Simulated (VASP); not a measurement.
Runs of VASP 6.6.1 on ZrS (zincblende type). The structure is that of space group F-43m (No. 216), or close to it. The cells are those of the table. 

| cell | gap on the mesh (eV) | pressure (GPa) |
| --- | --- | --- |
| a = 3.924 Å, angles 60.0°, 2 atoms | none | (a) |
| a = 2.994 Å, angles 60.0°, 2 atoms | none | 452.1 |
| a = 3.773 Å, angles 60.0°, 2 atoms | none | 31.9 |
| a = 3.428 Å, angles 60.0°, 2 atoms | none | 125.8 |

Alike in all rows: task single point; level PBE; potentials or basis VASP PAW PBE potentials, release 64 (Zr_sv, S); no spin polarisation; k mesh 13 × 13 × 13; smearing fermi-dirac 0.05 eV.

Problem. Fill in the values left out.

Solution. (a) 11.9.

Caveats: the cell stands under pressure.

A k mesh can miss the band edges, and the runs leave out spin-orbit coupling on Zr.

A gap of «none» marks levels without a gap at the run's occupations.

Run times: 4 timed runs behind this (PBE single point; inputs of 2 atoms) took 17 to 78 s of wall time each, on one MPI rank of Intel Xeon (Emerald Rapids) or Intel Xeon 8481C. Launch command: `mpirun -np 1 vasp_std > vasp.out`. The hosts were shared with other jobs, which can slow a run.
